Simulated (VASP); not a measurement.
# InSb in VASP: a series of runs, part 3 of 3

VASP 6.6.1. The steps go on from the part before.

## Step 4: Single point, PBE+D3(BJ)

This run uses another cell than the first one.

INCAR

```
SYSTEM = InSb
PREC = Accurate
ENCUT = 400
EDIFF = 1E-6
ISMEAR = 0
SIGMA = 0.02
LREAL = .False.
LASPH = .True.
NELM = 120
ALGO = Normal
ISIF = 2
LWAVE = .False.
LCHARG = .False.
LDIPOL = .True.
IDIPOL = 3
DIPOL = 0.5 0.5 0.500
GGA = PE
IVDW = 12
NBANDS = 16
GGA_COMPAT = .False.
NELMDL = -8
```

KPOINTS

```
Automatic mesh
0
Gamma
  9 9 1
  0 0 0
```

POSCAR

```
InSb
1.0
    4.8780000000      0.0000000000      0.0000000000
   -2.4390000000      4.2244719196      0.0000000000
    0.0000000000      0.0000000000     28.0000000000
In Sb
1 1
Direct
    0.3333333333      0.6666666667      0.5059285714
    0.6666666667      0.3333333333      0.4940714286
```

Potentials or basis: VASP PAW PBE potentials, release 64 (In_d, Sb).

The run is started by

```
> cat potpaw_PBE.64/In_d/POTCAR potpaw_PBE.64/Sb/POTCAR > POTCAR
> mpirun -np 1 vasp_std > vasp.out
```

OUTCAR:

```text
SYSTEM = InSb
   PREC = Accurate
   ENCUT = 400
   EDIFF = 1E-6
   ISMEAR = 0
   LREAL = .False.
   LASPH = .True.
   NELM = 120
   ISIF = 2
   GGA = PE
   IVDW = 12
   NELMDL = -8
 IVDW          = 12

 ion  position               nearest neighbor table
   1  0.333  0.667  0.506-   2 2.84   2 2.84   2 2.84
   2  0.667  0.333  0.494-   1 2.84   1 2.84   1 2.84

  LATTYP: Found a hexagonal cell.
 ALAT       =     4.8780000000
 C/A-ratio  =     5.7400574006

  Lattice vectors:

 A1 = (   4.8780000000,   0.0000000000,   0.0000000000)
 A2 = (  -2.4390000000,   4.2244719196,   0.0000000000)
 A3 = (   0.0000000000,   0.0000000000,  28.0000000000)

Analysis of symmetry for initial positions (statically):
=====================================================================
 Subroutine PRICEL returns:
 Original cell was already a primitive cell.

 Routine SETGRP: Setting up the symmetry group for a
 hexagonal supercell.

 Subroutine GETGRP returns: Found  6 space group operations
 (whereof  6 operations were pure point group operations)
 out of a pool of 24 trial point group operations.

The static configuration has the point symmetry C_3v.

Analysis of symmetry for dynamics (positions and initial velocities):
=====================================================================
 Subroutine PRICEL returns:
 Original cell was already a primitive cell.

 Routine SETGRP: Setting up the symmetry group for a
 hexagonal supercell.

 Subroutine GETGRP returns: Found  6 space group operations
 (whereof  6 operations were pure point group operations)
 out of a pool of 24 trial point group operations.

The dynamic configuration has the point symmetry C_3v.

 Subroutine INISYM returns: Found  6 space group operations
 (whereof  6 operations are pure point group operations),
 and found     1 'primitive' translations

----------------------------------------------------------------------------------------

                                     Primitive cell

  volume of cell :     576.9953

  direct lattice vectors                    reciprocal lattice vectors
     4.878000000  0.000000000  0.000000000     0.205002050  0.118357989  0.000000000
    -2.439000000  4.224471920  0.000000000     0.000000000  0.236715978  0.000000000
     0.000000000  0.000000000 28.000000000     0.000000000  0.000000000  0.035714286

  length of vectors
     4.878000000  4.878000000 28.000000000     0.236715978  0.236715978  0.035714286

  position of ions in fractional coordinates (direct lattice)
     0.333333333  0.666666667  0.505928571
     0.666666667  0.333333333  0.494071429

  ion indices of the primitive-cell ions
   primitive index   ion index
                 1           1
                 2           2

----------------------------------------------------------------------------------------

 KPOINTS: Automatic mesh

Automatic generation of k-mesh.
 Grid dimensions read from file:
 generate k-points for:    9    9    1

 Generating k-lattice:

  Cartesian coordinates                     Fractional coordinates (reciprocal lattice)
     0.022778006  0.013150888  0.000000000     0.111111111  0.000000000  0.000000000
     0.000000000  0.026301775  0.000000000     0.000000000  0.111111111  0.000000000
     0.000000000  0.000000000  0.035714286     0.000000000  0.000000000  1.000000000

  Length of vectors
[... 23 lines left out ...]
  0.333333  0.333333  0.000000      2.000000
   k-points           NKPTS =     12   k-points in BZ     NKDIM =     12   number of bands    NBANDS=     16
   number of dos      NEDOS =    301   number of ions     NIONS =      2
   total plane-waves  NPLWV = 196608
   dimension x,y,z NGX =    32 NGY =   32 NGZ =  192
   dimension x,y,z NGXF=    64 NGYF=   64 NGZF=  384
   ions per type =               1   1
   NGX,Y,Z   is equivalent  to a cutoff of  10.91, 10.91, 11.40 a.u.
   NGXF,Y,Z  is equivalent  to a cutoff of  21.81, 21.81, 22.80 a.u.
 SYSTEM =  InSb
   PREC   = accura    normal or accurate (medium, high low for compatibility)
   ISTART =      0    job   : 0-new  1-cont  2-samecut
   ICHARG =      2    charge: 1-file 2-atom 10-const
   ISPIN  =      1    spin polarized calculation?
   LNONCOLLINEAR =      F non collinear calculations
   LSORBIT =      F    spin-orbit coupling
   LASPH  =      T    aspherical Exc in radial PAW
   ENCUT  =  400.0 eV  29.40 Ry    5.42 a.u.   7.95  7.95 45.66*2*pi/ulx,y,z
   NELM   =    120;   NELMIN=  2; NELMDL= -8     # of ELM steps
   EDIFF  = 0.1E-05   stopping-criterion for ELM
   LREAL  =      F    real-space projection
   EDIFFG = 0.1E-04   stopping-criterion for IOM
   NSW    =      0    number of steps for IOM
   IBRION =     -1    ionic relax: 0-MD 1-quasi-New 2-CG
   NFREE  =      0    steps in history (QN), initial steepest desc. (CG)
   ISIF   =      2    stress and relaxation
   ISYM   =      2    0-nonsym 1-usesym 2-fastsym
   POTIM  = 0.5000    time-step for ionic-motion
   TEBEG  =    0.0;   TEEND  =   0.0 temperature during run
   PSTRESS=    0.0 pullay stress
   NELECT =      18.0000    total number of electrons
   NUPDOWN=      -1.0000    fix difference up-down
   EMIN   =  10.00;   EMAX   =-10.00  energy-range for DOS
   EFERMI =   0.00;   METHOD = LEGACY
   ISMEAR =     0;   SIGMA  =   0.02  broadening in eV -4-tet -1-fermi 0-gaus
   EFERMI_NEDOS =   21; number of points for ismear=-14 and -15
   IALGO  =     38    algorithm
   IMIX   =      4    mixing-type and parameters
     AMIX     =   0.40;   BMIX     =  1.00
     AMIX_MAG =   1.60;   BMIX_MAG =  1.00
  volume/ion in A,a.u.               =     288.50      1946.88
  Fermi-wavevector in a.u.,A,eV,Ry     =   0.515357  0.973884  3.613611  0.265593
  Thomas-Fermi vector in A             =   1.530763
   LORBIT       =      0    0 simple, 1 ext, 2 COOP (PROOUT), +10 PAW based schemes
   GGA     = PE    functional components
   LHFCALC =     F    Hartree Fock is set to
   AEXX    =    0.0000 exact exchange contribution
   IVDW    =    12    specifies the selected vdW correction
   LEPSILON=     F    determine dielectric tensor
   LRPA    =     F    only Hartree local field effects (RPA)
 non-spin polarized calculation
 Gauss-broadening in eV      SIGMA  =   0.02
  energy-cutoff  :      400.00
  volume of cell :      577.00
 maximum number of plane-waves:     10554
 NGX is ok and might be reduce to    32
   NGX = 15   NGY = 15   NGZ = 91

 dipolmoment           0.000000      0.000000      0.000000 electrons x Angstroem

 number of electron      17.9999996 magnetization

 dipolmoment           0.000000      0.000000     -0.033587 electrons x Angstroem

 Free energy of the ion-electron system (eV)
  ---------------------------------------------------
  ext. energy  EPLUGINS =         0.00000000
  ---------------------------------------------------
  free energy    TOTEN  =        -6.05344193 eV

  energy without entropy =       -6.05316331  energy(sigma->0) =       -6.05330262

 E-fermi :  -3.6670     XC(G=0):  -1.5232

 val. band max:       -3.8055681273   @ k =   0.3333   0.2222   0.0000
 cond. band min:      -3.6670100526   @ k =   0.3333   0.3333   0.0000
 fundamental gap:      0.1385580747
 Fermi energy:        -3.6670100526

 k-point     1 :       0.0000    0.0000    0.0000
  band No.  band energies     occupation
      1     -18.3109      2.00000
      2     -18.2393      2.00000
      3     -18.2393      2.00000
      4     -18.2118      2.00000
      5     -18.2118      2.00000
      6     -13.0229      2.00000
[... 205 lines left out ...]
      3     -18.2302      2.00000
      4     -18.2181      2.00000
      5     -18.1976      2.00000
      6     -11.9822      2.00000
[... 8 lines left out ...]
     15       2.5066      0.00000
     16       2.8922      0.00000

------------------------ aborting loop because EDIFF is reached ----------------------------------------

 vacuum level on the upper side and lower side of the slab       (xc-potential included)        -0.151         0.138

 Edisp (eV)   -0.25159

 E8    (eV) :    -0.1281

  FORCE on cell =-STRESS in cart. coord.  units (eV):
  Direction    XX          YY          ZZ          XY          YZ          ZX
  --------------------------------------------------------------------------------------
  -------------------------------------------------------------------------------------
  Total      -1.71085    -1.71085     0.07969     0.00000    -0.00000     0.00000
  in kB      -4.75063    -4.75063     0.22128     0.00000    -0.00000     0.00000
  external pressure =       -3.09 kB  Pullay stress =        0.00 kB

 VOLUME and BASIS-vectors are now :
 -----------------------------------------------------------------------------
  energy-cutoff  :      400.00
  volume of cell :      577.00
      direct lattice vectors                 reciprocal lattice vectors
     4.878000000  0.000000000  0.000000000     0.205002050  0.118357989  0.000000000
    -2.439000000  4.224471920  0.000000000     0.000000000  0.236715978  0.000000000
     0.000000000  0.000000000 28.000000000     0.000000000  0.000000000  0.035714286

 POSITION                                       TOTAL-FORCE (eV/Angst)
 -----------------------------------------------------------------------------------
     -0.00000      2.81631     14.16600         0.000000     -0.000000      0.298125
      2.43900      1.40816     13.83400        -0.000000      0.000000     -0.298125
 -----------------------------------------------------------------------------------
    total drift:                                0.000000     -0.000000      0.001404

  FREE ENERGIE OF THE ION-ELECTRON SYSTEM (eV)
  ---------------------------------------------------
  free  energy   TOTEN  =        -6.3050317851 eV

  energy  without entropy=       -6.3047531730  energy(sigma->0) =       -6.30489248

 vacuum level on the upper side and lower side of the slab         1.004         1.299
```

OSZICAR:

```text
N       E                     dE             d eps       ncg     rms          rms(c)
DAV:   1     0.901317557909E+02    0.90132E+02   -0.53449E+03   480   0.580E+02
DAV:   2     0.167085943810E+00   -0.89965E+02   -0.88367E+02   472   0.189E+02
DAV:   3    -0.608107444275E+01   -0.62482E+01   -0.62278E+01   520   0.543E+01
[... 16 lines left out ...]
DAV:  20    -0.605341885974E+01   -0.30339E-04   -0.10143E-06   344   0.279E-03    0.161E-03
DAV:  21    -0.605342825270E+01   -0.93930E-05   -0.11486E-07   360   0.173E-03    0.560E-04
DAV:  22    -0.605343753160E+01   -0.92789E-05   -0.35546E-07   320   0.165E-03    0.850E-04
DAV:  23    -0.605344094811E+01   -0.34165E-05   -0.95255E-08   368   0.198E-03    0.253E-04
DAV:  24    -0.605344192520E+01   -0.97709E-06   -0.11931E-08   352   0.563E-04
   1 F= -.63050318E+01 E0= -.63048925E+01  d E =-.278612E-03
```

It took 3.1 min on 1 thread of Intel Xeon 8481C, shared host; peak memory 0.46 GiB.

What came out:

```yaml
Free_energy: -6.3050 eV
Largest_force: 0.298 eV/Å
Band_gap_on_the_k_mesh: zero (bands 9 and 10 overlap by 0.70 eV)
Dispersion_energy_per_atom: -0.126 eV
```

Forces on the atoms (eV/Å):
```
In   0.000  0.000  0.298
Sb   0.000  0.000 -0.298
```

Caveat: spin-orbit coupling is left out, which moves the levels of the heavy elements.

## Step 5: Single point, PBE+D3(BJ)

This run uses another cell than the first one.

INCAR is that of step 4.

KPOINTS is that of step 4.

POSCAR

```
InSb
1.0
    4.4300000000      0.0000000000      0.0000000000
   -2.2150000000      3.8364925388      0.0000000000
    0.0000000000      0.0000000000     28.0000000000
In Sb
1 1
Direct
    0.3333333333      0.6666666667      0.5118571429
    0.6666666667      0.3333333333      0.4881428571
```

The run is started by

```
> cat potpaw_PBE.64/In_d/POTCAR potpaw_PBE.64/Sb/POTCAR > POTCAR
> mpirun -np 1 vasp_std > vasp.out
```

Wall time 2.2 min (1 thread of Intel Xeon 8481C, shared host); peak memory 0.43 GiB.

It converged, with:

```yaml
Free_energy: -6.2672 eV
Largest_force: 0.654 eV/Å
Band_gap_on_the_k_mesh: 1.18 eV
Dispersion_energy_per_atom: -0.159 eV
```

Forces on the atoms (eV/Å):
```
In   0.000  0.000  0.654
Sb   0.000  0.000 -0.654
```

Levels at points of the mesh, in eV from the valence-band top:
| k point | band 5 | band 6 | band 7 | band 8 | band 9 | band 10 | band 11 | band 12 | band 13 | band 14 |
| --- | --- | --- | --- | --- | --- | --- | --- | --- | --- | --- |
| (0.00, 0.00, 0.00) | -14.31 | -9.96 | -2.37 | 0.00 | 0.00 | 1.18 | 2.91 | 4.32 | 4.32 | 4.38 |

Caveat: spin-orbit coupling is left out, which moves the levels of the heavy elements.

## Step 6: Summary

| cell | gap on the mesh (eV) | largest force (eV/Å) |
| --- | --- | --- |
| a = 4.579, b = 4.579, c = 28.000 Å, angles 90.0, 90.0, 120.0°, 2 atoms, atomic positions A | 0.90 | 0.03 |
| a = 4.430, b = 4.430, c = 28.000 Å, angles 90.0, 90.0, 120.0°, 2 atoms, atomic positions B | 0.09 | 0.80 |
| a = 4.878, b = 4.878, c = 28.000 Å, angles 90.0, 90.0, 120.0°, 2 atoms, atomic positions C | none | 0.30 |
| a = 4.430, b = 4.430, c = 28.000 Å, angles 90.0, 90.0, 120.0°, 2 atoms, atomic positions D | 1.18 | 0.65 |

Alike in all rows: task single point; level PBE+D3(BJ); potentials or basis VASP PAW PBE potentials, release 64 (In_d, Sb); no spin polarisation; k mesh 9 × 9 × 1; cutoff (eV) 400; smearing gaussian 0.02 eV.

Caveats: spin-orbit coupling is left out, which moves the levels of the heavy elements; semilocal functionals underestimate gaps, and a narrow one can read as zero (at least some runs).

Absolute energies hang on the potentials; compare differences alone.

The gap in the log of VASP goes by the Fermi energy; the results here count the filled bands.